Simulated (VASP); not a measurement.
# Pd2W2Se (I4/mmm) in VASP: single point with PBE

Aim: the single point of Pd2W2Se with PBE.

All numbers are computed with VASP 6.6.1; they aren't measurements. Logs are shortened: lines on timing, memory, paths and dates and some standing lists are left out, and cuts for length are marked.

## Step 1: The cell of the first run

Symmetry: I4/mmm, No. 139, tetragonal system. The conventional cell has a = 3.590 Å, b = 3.590 Å, c = 13.310 Å, α = 90.00°, β = 90.00°, γ = 90.00°. Pd (site symmetry -4m2) has 4 Pd at 2.54 Å and 4 W at 2.69 Å within 3.4 Å. W (site symmetry 4mm) has 5 W at 2.64 to 3.59 Å and 4 Pd at 2.69 Å and 4 Se at 2.86 Å within 3.6 Å. Se (site symmetry 4/mmm) has 8 W at 2.86 Å and 4 Se at 3.59 Å and 8 Pd at 3.78 Å within 3.8 Å.

The cell was generated, and may not be a known phase.

## Step 2: Single point, PBE

Contents of INCAR:

```
SYSTEM = Pd2W2Se
PREC     = Accurate       ! precision mode
ENCUT    = 500            ! plane-wave cutoff, eV
EDIFF    = 1E-6           ! SCF threshold, eV
ISMEAR   = 0              ! smearing method
SIGMA    = 0.2            ! smearing width, eV
LREAL    = .FALSE.        ! projectors in reciprocal space
LASPH    = .TRUE.         ! aspherical terms in the spheres
NELM     = 120            ! most SCF steps
ALGO     = Normal         ! electronic algorithm
ISIF     = 2              ! what is computed and relaxed
LWAVE    = .FALSE.        ! write WAVECAR
LCHARG   = .TRUE.         ! write CHGCAR
GGA      = PE             ! functional
LELF     = .TRUE.         ! ELF
LVHAR    = .TRUE.       
NBANDS   = 35             ! bands
GGA_COMPAT= .FALSE.
```

Contents of KPOINTS:

```
Automatic mesh
0
G
  5 5 5
  0 0 0
```

Contents of POSCAR:

```
Pd2W2Se
1.0
   -1.7950278385      1.7950278385      6.6549274609
    1.7950278385     -1.7950278385      6.6549274609
    1.7950278385      1.7950278385     -6.6549274609
Pd W Se
2 2 1
Direct
    0.7500000000      0.2500000000      0.5000000000
    0.2500000000      0.7500000000      0.5000000000
    0.5990258803      0.5990258803      0.0000000000
    0.4009741197      0.4009741197      0.0000000000
    0.0000000000      0.0000000000      0.0000000000
```

Potentials or basis: VASP PAW PBE potentials, release 64 (Pd, W_sv, Se).

Started as:

```
cat potpaw_PBE.64/Pd/POTCAR potpaw_PBE.64/W_sv/POTCAR potpaw_PBE.64/Se/POTCAR > POTCAR
mpirun -np 1 vasp_std > vasp.out
```

OUTCAR:

```text
SYSTEM = Pd2W2Se
   PREC = Accurate
   ENCUT = 500
   EDIFF = 1E-6
   ISMEAR = 0
   LREAL = .FALSE.
   LASPH = .TRUE.
   NELM = 120
   ISIF = 2
   GGA = PE

 ion  position               nearest neighbor table
   1  0.750  0.250  0.500-   2 2.54   2 2.54   2 2.54   2 2.54   4 2.69   3 2.69   3 2.69   4 2.69

   2  0.250  0.750  0.500-   1 2.54   1 2.54   1 2.54   1 2.54   3 2.69   4 2.69   3 2.69   4 2.69

   3  0.599  0.599  0.000-   4 2.64   1 2.69   2 2.69   1 2.69   2 2.69   5 2.86   5 2.86   5 2.86
                             5 2.86
   4  0.401  0.401  0.000-   3 2.64   2 2.69   1 2.69   2 2.69   1 2.69   5 2.86   5 2.86   5 2.86
                             5 2.86
   5  0.000  0.000  0.000-   3 2.86   3 2.86   4 2.86   4 2.86   3 2.86   3 2.86   4 2.86   4 2.86

  LATTYP: Found a body centered tetragonal cell.
 ALAT       =     3.5900556770
 C/A-ratio  =     3.7074229815

  Lattice vectors:

 A1 = (  -1.7950278385,   1.7950278385,   6.6549274609)
 A2 = (   1.7950278385,  -1.7950278385,   6.6549274609)
 A3 = (   1.7950278385,   1.7950278385,  -6.6549274609)

Analysis of symmetry for initial positions (statically):
=====================================================================
 Subroutine PRICEL returns:
 Original cell was already a primitive cell.

 Routine SETGRP: Setting up the symmetry group for a
 body centered tetragonal supercell.

 Subroutine GETGRP returns: Found 16 space group operations
 (whereof 16 operations were pure point group operations)
 out of a pool of 16 trial point group operations.

The static configuration has the point symmetry D_4h.

Analysis of symmetry for dynamics (positions and initial velocities):
=====================================================================
 Subroutine PRICEL returns:
 Original cell was already a primitive cell.

 Routine SETGRP: Setting up the symmetry group for a
 body centered tetragonal supercell.

 Subroutine GETGRP returns: Found 16 space group operations
 (whereof 16 operations were pure point group operations)
 out of a pool of 16 trial point group operations.

The dynamic configuration has the point symmetry D_4h.

 Subroutine INISYM returns: Found 16 space group operations
 (whereof 16 operations are pure point group operations),
 and found     1 'primitive' translations

----------------------------------------------------------------------------------------

                                     Primitive cell

  volume of cell :      85.7720

  direct lattice vectors                    reciprocal lattice vectors
    -1.795027839  1.795027839  6.654927461     0.000000000  0.278547212  0.075132299
     1.795027839 -1.795027839  6.654927461     0.278547212  0.000000000  0.075132299
     1.795027839  1.795027839 -6.654927461     0.278547212  0.278547212  0.000000000

  length of vectors
     7.122661679  7.122661679  7.122661679     0.288502013  0.288502013  0.393925245

  position of ions in fractional coordinates (direct lattice)
     0.750000000  0.250000000  0.500000000
     0.250000000  0.750000000  0.500000000
     0.599025880  0.599025880  0.000000000
     0.400974120  0.400974120  0.000000000
     0.000000000  0.000000000  0.000000000

  ion indices of the primitive-cell ions
   primitive index   ion index
                 1           1
                 2           2
                 3           3
                 4           4
                 5           5

----------------------------------------------------------------------------------------

 KPOINTS: Automatic mesh

Automatic generation of k-mesh.
 Grid dimensions read from file:
 generate k-points for:    5    5    5

 Generating k-lattice:

  Cartesian coordinates                     Fractional coordinates (reciprocal lattice)
     0.000000000  0.055709442  0.015026460     0.200000000  0.000000000 -0.000000000
     0.055709442  0.000000000  0.015026460     0.000000000  0.200000000 -0.000000000
     0.055709442  0.055709442  0.000000000     0.000000000  0.000000000  0.200000000

  Length of vectors
     0.057700403  0.057700403  0.078785049

  Shift w.r.t. Gamma in fractional coordinates (k-lattice)
     0.000000000  0.000000000  0.000000000

 Subroutine IBZKPT returns following result:
 ===========================================

 Found     18 irreducible k-points:

 Following reciprocal coordinates:
            Coordinates               Weight
  0.000000  0.000000  0.000000      1.000000
  0.200000  0.000000  0.000000      8.000000
  0.400000 -0.000000  0.000000      8.000000
  0.200000  0.200000  0.000000      8.000000
  0.400000  0.200000 -0.000000     16.000000
 -0.400000  0.200000 -0.000000     16.000000
[... 10 lines left out ...]
 -0.400000  0.400000  0.400000      4.000000
 -0.400000 -0.400000  0.400000      2.000000
   k-points           NKPTS =     18   k-points in BZ     NKDIM =     18   number of bands    NBANDS=     35
   number of dos      NEDOS =    301   number of ions     NIONS =      5
   total plane-waves  NPLWV = 157464
   dimension x,y,z NGX =    54 NGY =   54 NGZ =   54
   dimension x,y,z NGXF=   108 NGYF=  108 NGZF=  108
   ions per type =               2   2   1
   NGX,Y,Z   is equivalent  to a cutoff of  12.60, 12.60, 12.60 a.u.
   NGXF,Y,Z  is equivalent  to a cutoff of  25.21, 25.21, 25.21 a.u.
 SYSTEM =  Pd2W2Se
   PREC   = accura    normal or accurate (medium, high low for compatibility)
   ISTART =      0    job   : 0-new  1-cont  2-samecut
   ICHARG =      2    charge: 1-file 2-atom 10-const
   ISPIN  =      1    spin polarized calculation?
   LNONCOLLINEAR =      F non collinear calculations
   LSORBIT =      F    spin-orbit coupling
   LASPH  =      T    aspherical Exc in radial PAW
   ENCUT  =  500.0 eV  36.75 Ry    6.06 a.u.  12.99 12.99 12.99*2*pi/ulx,y,z
   NELM   =    120;   NELMIN=  2; NELMDL= -5     # of ELM steps
   EDIFF  = 0.1E-05   stopping-criterion for ELM
   LREAL  =      F    real-space projection
   EDIFFG = 0.1E-04   stopping-criterion for IOM
   NSW    =      0    number of steps for IOM
   IBRION =     -1    ionic relax: 0-MD 1-quasi-New 2-CG
   NFREE  =      0    steps in history (QN), initial steepest desc. (CG)
   ISIF   =      2    stress and relaxation
   ISYM   =      2    0-nonsym 1-usesym 2-fastsym
   POTIM  = 0.5000    time-step for ionic-motion
   TEBEG  =    0.0;   TEEND  =   0.0 temperature during run
   PSTRESS=    0.0 pullay stress
   NELECT =      54.0000    total number of electrons
   NUPDOWN=      -1.0000    fix difference up-down
   EMIN   =  10.00;   EMAX   =-10.00  energy-range for DOS
   EFERMI =   0.00;   METHOD = LEGACY
   ISMEAR =     0;   SIGMA  =   0.20  broadening in eV -4-tet -1-fermi 0-gaus
   EFERMI_NEDOS =   21; number of points for ismear=-14 and -15
   IALGO  =     38    algorithm
   IMIX   =      4    mixing-type and parameters
     AMIX     =   0.40;   BMIX     =  1.00
     AMIX_MAG =   1.60;   BMIX_MAG =  1.00
  volume/ion in A,a.u.               =      17.15       115.76
  Fermi-wavevector in a.u.,A,eV,Ry     =   1.403107  2.651488 26.785923  1.968710
  Thomas-Fermi vector in A             =   2.525802
   LORBIT       =      0    0 simple, 1 ext, 2 COOP (PROOUT), +10 PAW based schemes
   GGA     = PE    functional components
   LHFCALC =     F    Hartree Fock is set to
   AEXX    =    0.0000 exact exchange contribution
   IVDW    =     0    specifies the selected vdW correction
   LEPSILON=     F    determine dielectric tensor
   LRPA    =     F    only Hartree local field effects (RPA)
 non-spin polarized calculation
 Gauss-broadening in eV      SIGMA  =   0.20
  energy-cutoff  :      500.00
  volume of cell :       85.77
 maximum number of plane-waves:      2204
 NGX is ok and might be reduce to    54

 number of electron      54.0000002 magnetization

 Free energy of the ion-electron system (eV)
  ---------------------------------------------------
  ext. energy  EPLUGINS =         0.00000000
  ---------------------------------------------------
  free energy    TOTEN  =       -36.55138026 eV

  energy without entropy =      -36.44814063  energy(sigma->0) =      -36.49976045

 E-fermi :   9.3462     XC(G=0): -12.4030

 val. band max:        9.3453569458   @ k =   0.2000   0.0000   0.0000
 cond. band min:       9.3469512228   @ k =  -0.4000   0.4000   0.2000
 fundamental gap:      0.0015942770
 Fermi energy:         9.3461941825

 k-point     1 :       0.0000    0.0000    0.0000
  band No.  band energies     occupation
      1     -65.1594      2.00000
      2     -65.1127      2.00000
      3     -29.4755      2.00000
      4     -29.4087      2.00000
      5     -29.4087      2.00000
      6     -29.3374      2.00000
[... 27 lines left out ...]
     34      11.5200      0.00000
     35      12.4117      0.00000

 k-point     2 :       0.2000    0.0000    0.0000
  band No.  band energies     occupation
      1     -65.1589      2.00000
      2     -65.1123      2.00000
      3     -29.4723      2.00000
      4     -29.4282      2.00000
      5     -29.4066      2.00000
      6     -29.3552      2.00000
[... 27 lines left out ...]
     34      11.8850      0.00000
     35      13.9782      0.00000

 k-point     3 :       0.4000   -0.0000    0.0000
  band No.  band energies     occupation
      1     -65.1581      2.00000
      2     -65.1118      2.00000
      3     -29.4671      2.00000
      4     -29.4596      2.00000
      5     -29.4033      2.00000
      6     -29.3840      2.00000
[... 27 lines left out ...]
     34      12.2566      0.00000
     35      13.6349      0.00000
[... 495 lines left out ...]
 k-point    17 :      -0.4000    0.4000    0.4000
  band No.  band energies     occupation
      1     -65.1586      2.00000
      2     -65.1126      2.00000
      3     -29.4684      2.00000
      4     -29.4271      2.00000
      5     -29.4057      2.00000
      6     -29.3562      2.00000
[... 27 lines left out ...]
     34      12.2133      0.00000
     35      13.7508      0.00000

 k-point    18 :      -0.4000   -0.4000    0.4000
  band No.  band energies     occupation
      1     -65.1591      2.00000
      2     -65.1130      2.00000
      3     -29.4705      2.00000
      4     -29.4075      2.00000
      5     -29.4075      2.00000
      6     -29.3386      2.00000
[... 27 lines left out ...]
     34      12.4735      0.00000
     35      12.9203      0.00000

------------------------ aborting loop because EDIFF is reached ----------------------------------------

  FORCE on cell =-STRESS in cart. coord.  units (eV):
  Direction    XX          YY          ZZ          XY          YZ          ZX
  --------------------------------------------------------------------------------------
  -------------------------------------------------------------------------------------
  Total       -0.1394070     -0.1394070      0.1531085      0.0000000      0.0000000      0.0000000
  in kB       -2.6040512     -2.6040512      2.8599880      0.0000000      0.0000000      0.0000000
  external PRESSURE =      -0.7827048 kB  Pullay stress =       0.0000000 kB

 VOLUME and BASIS-vectors are now :
 -----------------------------------------------------------------------------
  energy-cutoff  :      500.00
  volume of cell :       85.77
      direct lattice vectors                 reciprocal lattice vectors
    -1.795027839  1.795027839  6.654927461     0.000000000  0.278547212  0.075132299
     1.795027839 -1.795027839  6.654927461     0.278547212  0.000000000  0.075132299
     1.795027839  1.795027839 -6.654927461     0.278547212  0.278547212  0.000000000

 POSITION                                       TOTAL-FORCE (eV/Angst)
 -----------------------------------------------------------------------------------
      0.00000      1.79503      3.32746        -0.000000     -0.000000     -0.000000
      1.79503      0.00000      3.32746        -0.000000     -0.000000     -0.000000
      0.00000      0.00000      7.97295         0.000000      0.000000      0.048939
      0.00000      0.00000      5.33691         0.000000      0.000000     -0.048939
      0.00000      0.00000      0.00000        -0.000000     -0.000000     -0.000000
 -----------------------------------------------------------------------------------
    total drift:                                0.000000      0.000000     -0.000000

  FREE ENERGIE OF THE ION-ELECTRON SYSTEM (eV)
  ---------------------------------------------------
  free  energy   TOTEN  =       -36.5513802581 eV

  energy  without entropy=      -36.4481406342  energy(sigma->0) =      -36.49976045
```

Run time: 3.2 min. Hardware: 1 thread of Intel Xeon 8481C, shared host; peak memory 0.38 GiB.

What came out:

```
Free energy            : -36.5514 eV
Pressure               : -0.1 GPa
Largest force          : 0.049 eV/Å
Band gap on the k mesh : zero (bands 27 and 28 overlap by 0.69 eV)
```

Forces in eV/Å, atoms in the order of the input:
```
Pd   0.000  0.000  0.000
Pd   0.000  0.000  0.000
W    0.000  0.000  0.049
W    0.000  0.000 -0.049
Se   0.000  0.000  0.000
```

Stress tensor (GPa, compression positive):
```
-0.26  0.00  0.00
 0.00 -0.26  0.00
 0.00  0.00  0.29
```

Levels at points of the mesh, in eV from the Fermi level:
```tsv
k point	band 25	band 26	band 27	band 28	band 29	band 30
(0.00, 0.00, 0.00)	0.08	0.31	0.41	0.61	0.93	0.93
```

Caveat: the k points lie up to 0.36 Å⁻¹ apart, too coarse for converged energies and pressures of a metal; spin-orbit coupling is left out, which moves the levels of the heavy elements.
